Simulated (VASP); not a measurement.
## CaBr: single point with PBE

The system is CaBr.

```
CELL_PARAMETERS angstrom
4.08415 0.00000 0.00000
-4.08415 7.07396 0.00000
0.00000 0.00000 9.67213
ATOMIC_POSITIONS crystal
Ca 0.32973 0.32754 0.34224
Ca 0.67199 0.16962 0.84113
Ca 0.33303 0.83125 0.33999
Ca 0.66410 0.66714 0.84153
Br 0.33029 0.33338 0.03466
Br 0.66584 0.16613 0.53426
Br 0.33303 0.83366 0.03322
Br 0.67141 0.66907 0.53438
```

```
Program             : VASP 6.6.1
Task                : single point
Functional          : PBE
Potentials or basis : VASP PAW PBE potentials, release 64 (Ca_sv, Br)
Cutoff              : 400 eV
k mesh              : 2 × 2 × 1
Occupations         : fermi-dirac, width 0.1 eV
Spin                : no spin polarisation
```

| Item | Value |
| --- | --- |
| Pressure | 0.4 GPa |
| Largest force | 0.183 eV/Å |
| Band gap on the k mesh | zero (bands 34 and 35 overlap by 0.24 eV) |

Forces on the atoms (eV/Å):
```
Ca  -0.014  0.126 -0.133
Ca  -0.032 -0.069 -0.113
Ca   0.002  0.049 -0.093
Ca   0.021 -0.062 -0.133
Br   0.025  0.053  0.129
Br   0.014 -0.067  0.136
Br  -0.010  0.054  0.114
Br  -0.006 -0.085  0.093
```

Stress tensor (GPa, compression positive):
```
 0.89  0.00  0.02
 0.00  0.61 -0.03
 0.02 -0.03 -0.27
```

Levels at points of the mesh, in eV from the Fermi level:
```csv
k point,band 31,band 32,band 33,band 34,band 35,band 36
"(0.00, 0.00, 0.00)",-4.22,-4.20,-1.79,-0.08,0.01,0.14
"(0.50, 0.00, 0.00)",-4.55,-4.53,-0.01,0.00,0.12,0.13
"(0.00, 0.50, 0.00)",-4.40,-4.38,-0.68,-0.67,-0.15,-0.14
"(0.50, 0.50, 0.00)",-4.96,-4.93,0.09,0.09,0.50,0.51
```

It took 47 s on 1 thread of Intel(R) Xeon(R) Platinum 8259CL CPU @ 2.50GHz (Skylake/Cascade Lake) (shared host), peak memory 0.28 GiB.

Caveat: the k points lie up to 0.77 Å⁻¹ apart.
